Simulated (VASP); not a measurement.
# Au (Fm-3m) in VASP: single point with PBE+D4

Aim: the single point of Au with PBE+D4.

All numbers are computed with VASP 6.6.1; they aren't measurements. Logs are shortened: lines on timing, memory, paths and dates and some standing lists are left out, and cuts for length are marked.

## 1. The cell of the first run

It takes space group Fm-3m (No. 225, cubic). Conventional cell: a = 4.080 Å, b = 4.080 Å, c = 4.080 Å, α = 90.00°, β = 90.00°, γ = 90.00°. Within 3.8 Å of Au (site symmetry m-3m) lie 12 Au at 2.88 Å.

## 2. Single point, PBE+D4

INCAR

```
SYSTEM = Au
ALGO = Normal ; EDIFF = 1E-6
ENCUT = 500 ; GGA = PE
GGA_COMPAT = .False. ; ISIF = 2
ISMEAR = 0 ; IVDW = 13
LASPH = .True. ; LCHARG = .False.
LREAL = .False. ; LWAVE = .False.
NBANDS = 12 ; NELM = 120
PREC = Accurate ; SIGMA = 0.1
```

KPOINTS

```
k-points
0
Gamma
  8 8 8
  0 0 0
```

POSCAR

```
Au
1.0
    0.0000000000      2.0400000000      2.0400000000
    2.0400000000      0.0000000000      2.0400000000
    2.0400000000      2.0400000000      0.0000000000
Au
1
Direct
    0.0000000000      0.0000000000      0.0000000000
```

Potentials or basis: VASP PAW PBE potentials, release 64 (Au).

The run is started by

```console
cat potpaw_PBE.64/Au/POTCAR > POTCAR
mpirun -np 1 vasp_std > vasp.out
```

OUTCAR:

```text
SYSTEM = Au
   EDIFF = 1E-6
   ENCUT = 500
   GGA = PE
   ISIF = 2
   ISMEAR = 0
   IVDW = 13
   LASPH = .True.
   LREAL = .False.
   NELM = 120
   PREC = Accurate

 ion  position               nearest neighbor table
   1  0.000  0.000  0.000-

  LATTYP: Found a face centered cubic cell.
 ALAT       =     4.0800000000

  Lattice vectors:

 A1 = (   0.0000000000,   2.0400000000,   2.0400000000)
 A2 = (   2.0400000000,   0.0000000000,   2.0400000000)
 A3 = (   2.0400000000,   2.0400000000,   0.0000000000)

Analysis of symmetry for initial positions (statically):
=====================================================================
 Subroutine PRICEL returns:
 Original cell was already a primitive cell.

 Routine SETGRP: Setting up the symmetry group for a
 face centered cubic supercell.

 Subroutine GETGRP returns: Found 48 space group operations
 (whereof 48 operations were pure point group operations)
 out of a pool of 48 trial point group operations.

The static configuration has the point symmetry O_h .

Analysis of symmetry for dynamics (positions and initial velocities):
=====================================================================
 Subroutine PRICEL returns:
 Original cell was already a primitive cell.

 Routine SETGRP: Setting up the symmetry group for a
 face centered cubic supercell.

 Subroutine GETGRP returns: Found 48 space group operations
 (whereof 48 operations were pure point group operations)
 out of a pool of 48 trial point group operations.

The dynamic configuration has the point symmetry O_h .

 Subroutine INISYM returns: Found 48 space group operations
 (whereof 48 operations are pure point group operations),
 and found     1 'primitive' translations

----------------------------------------------------------------------------------------

                                     Primitive cell

  volume of cell :      16.9793

  direct lattice vectors                    reciprocal lattice vectors
     0.000000000  2.040000000  2.040000000    -0.245098039  0.245098039  0.245098039
     2.040000000  0.000000000  2.040000000     0.245098039 -0.245098039  0.245098039
     2.040000000  2.040000000  0.000000000     0.245098039  0.245098039 -0.245098039

  length of vectors
     2.884995667  2.884995667  2.884995667     0.424522257  0.424522257  0.424522257

  position of ions in fractional coordinates (direct lattice)
     0.000000000  0.000000000  0.000000000

  ion indices of the primitive-cell ions
   primitive index   ion index
                 1           1

----------------------------------------------------------------------------------------

 KPOINTS: k-points

Automatic generation of k-mesh.
 Grid dimensions read from file:
 generate k-points for:    8    8    8

 Generating k-lattice:

  Cartesian coordinates                     Fractional coordinates (reciprocal lattice)
    -0.030637255  0.030637255  0.030637255     0.125000000  0.000000000  0.000000000
     0.030637255 -0.030637255  0.030637255     0.000000000  0.125000000  0.000000000
     0.030637255  0.030637255 -0.030637255     0.000000000  0.000000000  0.125000000

  Length of vectors
     0.053065282  0.053065282  0.053065282

  Shift w.r.t. Gamma in fractional coordinates (k-lattice)
     0.000000000  0.000000000  0.000000000

 Subroutine IBZKPT returns following result:
 ===========================================

 Found     29 irreducible k-points:

 Following reciprocal coordinates:
            Coordinates               Weight
  0.000000  0.000000  0.000000      1.000000
  0.125000  0.000000  0.000000      8.000000
  0.250000  0.000000  0.000000      8.000000
  0.375000  0.000000  0.000000      8.000000
  0.500000  0.000000  0.000000      4.000000
  0.125000  0.125000  0.000000      6.000000
[... 16 lines left out ...]
  0.500000  0.250000  0.125000     48.000000
 -0.375000  0.250000  0.125000     24.000000
 [... further k-points ...]
   k-points           NKPTS =     29   k-points in BZ     NKDIM =     29   number of bands    NBANDS=     12
   number of dos      NEDOS =    301   number of ions     NIONS =      1
   total plane-waves  NPLWV =  13824
   dimension x,y,z NGX =    24 NGY =   24 NGZ =   24
   dimension x,y,z NGXF=    48 NGYF=   48 NGZF=   48
   ions per type =               1
   NGX,Y,Z   is equivalent  to a cutoff of  13.83, 13.83, 13.83 a.u.
   NGXF,Y,Z  is equivalent  to a cutoff of  27.66, 27.66, 27.66 a.u.
 SYSTEM =  Au
   PREC   = accura    normal or accurate (medium, high low for compatibility)
   ISTART =      0    job   : 0-new  1-cont  2-samecut
   ICHARG =      2    charge: 1-file 2-atom 10-const
   ISPIN  =      1    spin polarized calculation?
   LNONCOLLINEAR =      F non collinear calculations
   LSORBIT =      F    spin-orbit coupling
   LASPH  =      T    aspherical Exc in radial PAW
   ENCUT  =  500.0 eV  36.75 Ry    6.06 a.u.   5.26  5.26  5.26*2*pi/ulx,y,z
   NELM   =    120;   NELMIN=  2; NELMDL= -5     # of ELM steps
   EDIFF  = 0.1E-05   stopping-criterion for ELM
   LREAL  =      F    real-space projection
   EDIFFG = 0.1E-04   stopping-criterion for IOM
   NSW    =      0    number of steps for IOM
   IBRION =     -1    ionic relax: 0-MD 1-quasi-New 2-CG
   NFREE  =      0    steps in history (QN), initial steepest desc. (CG)
   ISIF   =      2    stress and relaxation
   ISYM   =      2    0-nonsym 1-usesym 2-fastsym
   POTIM  = 0.5000    time-step for ionic-motion
   TEBEG  =    0.0;   TEEND  =   0.0 temperature during run
   PSTRESS=    0.0 pullay stress
   NELECT =      11.0000    total number of electrons
   NUPDOWN=      -1.0000    fix difference up-down
   EMIN   =  10.00;   EMAX   =-10.00  energy-range for DOS
   EFERMI =   0.00;   METHOD = LEGACY
   ISMEAR =     0;   SIGMA  =   0.10  broadening in eV -4-tet -1-fermi 0-gaus
   EFERMI_NEDOS =   21; number of points for ismear=-14 and -15
   IALGO  =     38    algorithm
   IMIX   =      4    mixing-type and parameters
     AMIX     =   0.40;   BMIX     =  1.00
     AMIX_MAG =   1.60;   BMIX_MAG =  1.00
  volume/ion in A,a.u.               =      16.98       114.58
  Fermi-wavevector in a.u.,A,eV,Ry     =   1.416551  2.676893 27.301680  2.006617
  Thomas-Fermi vector in A             =   2.537874
   LORBIT       =      0    0 simple, 1 ext, 2 COOP (PROOUT), +10 PAW based schemes
   GGA     = PE    functional components
   LHFCALC =     F    Hartree Fock is set to
   AEXX    =    0.0000 exact exchange contribution
   IVDW    =    13    specifies the selected vdW correction
   LEPSILON=     F    determine dielectric tensor
   LRPA    =     F    only Hartree local field effects (RPA)
 non-spin polarized calculation
 Gauss-broadening in eV      SIGMA  =   0.10
  energy-cutoff  :      500.00
  volume of cell :       16.98
 maximum number of plane-waves:       445
 NGX is ok and might be reduce to    24

 number of electron      11.0000000 magnetization

 Free energy of the ion-electron system (eV)
  ---------------------------------------------------
  ext. energy  EPLUGINS =         0.00000000
  ---------------------------------------------------
  free energy    TOTEN  =        -3.15644859 eV

  energy without entropy =       -3.15332631  energy(sigma->0) =       -3.15488745

 E-fermi :   9.4854     XC(G=0): -12.7371

 val. band max:        9.4112279384   @ k =   0.5000   0.2500   0.1250
 cond. band min:       9.6792880542   @ k =   0.5000   0.3750   0.1250
 fundamental gap:      0.2680601158
 Fermi energy:         9.4853777539

 k-point     1 :       0.0000    0.0000    0.0000
  band No.  band energies     occupation
      1      -0.3578      2.00000
      2       4.8320      2.00000
      3       4.8320      2.00000
      4       4.8320      2.00000
      5       6.3580      2.00000
      6       6.3580      2.00000
      7      24.0534      0.00000
      8      28.0756      0.00000
      9      28.0756      0.00000
     10      28.0756      0.00000
     11      32.9890      0.00000
     12      37.6753      0.00000

 k-point     2 :       0.1250    0.0000    0.0000
  band No.  band energies     occupation
      1       0.1755      2.00000
      2       4.6785      2.00000
      3       4.9971      2.00000
      4       4.9971      2.00000
      5       6.2988      2.00000
      6       6.2988      2.00000
      7      24.5179      0.00000
      8      25.5196      0.00000
      9      28.6976      0.00000
     10      28.6976      0.00000
     11      33.0150      0.00000
     12      35.3055      0.00000

 k-point     3 :       0.2500    0.0000    0.0000
  band No.  band energies     occupation
      1       1.4475      2.00000
      2       4.6970      2.00000
      3       5.1125      2.00000
      4       5.1125      2.00000
      5       6.5229      2.00000
      6       6.5229      2.00000
      7      20.7384      0.00000
      8      25.1347      0.00000
      9      29.5400      0.00000
     10      29.5400      0.00000
     11      31.3158      0.00000
     12      32.5909      0.00000
[... 286 lines left out ...]
 k-point    23 :       0.5000    0.2500    0.1250
  band No.  band energies     occupation
      1       3.2159      2.00000
      2       4.3385      2.00000
      3       4.5416      2.00000
      4       5.8757      2.00000
      5       7.0702      2.00000
      6       9.4112      1.70565
      7      16.5694      0.00000
      8      21.5108      0.00000
      9      23.8832      0.00000
     10      28.0792      0.00000
     11      32.0189      0.00000
     12      35.7561      0.00000

 k-point    24 :      -0.3750    0.2500    0.1250
  band No.  band energies     occupation
      1       3.2155      2.00000
      2       4.1555      2.00000
      3       5.2690      2.00000
      4       5.6689      2.00000
      5       7.4264      2.00000
      6      12.1891      0.00000
      7      12.6232      0.00000
      8      21.7559      0.00000
      9      22.6889      0.00000
     10      27.2334      0.00000
     11      33.4452      0.00000
     12      36.4448      0.00000

 [... further k-points ...]

------------------------ aborting loop because EDIFF is reached ----------------------------------------

  DFT-D4 for vdW energy calculation

  Edisp (eV):   -0.68058

  FORCE on cell =-STRESS in cart. coord.  units (eV):
  Direction    XX          YY          ZZ          XY          YZ          ZX
  --------------------------------------------------------------------------------------
  -------------------------------------------------------------------------------------
  Total       0.43537     0.43537     0.43537     0.00000     0.00000    -0.00000
  in kB      41.08201    41.08201    41.08201     0.00000     0.00000    -0.00000
  external pressure =       41.08 kB  Pullay stress =        0.00 kB

 VOLUME and BASIS-vectors are now :
 -----------------------------------------------------------------------------
  energy-cutoff  :      500.00
  volume of cell :       16.98
      direct lattice vectors                 reciprocal lattice vectors
     0.000000000  2.040000000  2.040000000    -0.245098039  0.245098039  0.245098039
     2.040000000  0.000000000  2.040000000     0.245098039 -0.245098039  0.245098039
     2.040000000  2.040000000  0.000000000     0.245098039  0.245098039 -0.245098039

 POSITION                                       TOTAL-FORCE (eV/Angst)
 -----------------------------------------------------------------------------------
      0.00000      0.00000      0.00000        -0.000000     -0.000000     -0.000000
 -----------------------------------------------------------------------------------
    total drift:                               -0.000000      0.000000     -0.000000

  FREE ENERGIE OF THE ION-ELECTRON SYSTEM (eV)
  ---------------------------------------------------
  free  energy   TOTEN  =        -3.8370241340 eV

  energy  without entropy=       -3.8339018489  energy(sigma->0) =       -3.83546299
```

It took 6.1 s on 1 thread of Intel Xeon 8481C, shared host; peak memory 0.14 GiB.

What came out:

* Free energy: -3.8370 eV
* Pressure: 4.1 GPa
* Band gap on the k mesh: zero (an odd number of electrons rules out a gap without spin polarisation)
* Dispersion energy per atom: -0.681 eV

Caveat: the cell stands under pressure; spin-orbit coupling is left out, which moves the levels of the heavy elements.

The gap in the log of VASP goes by the Fermi energy; the results here count the filled bands.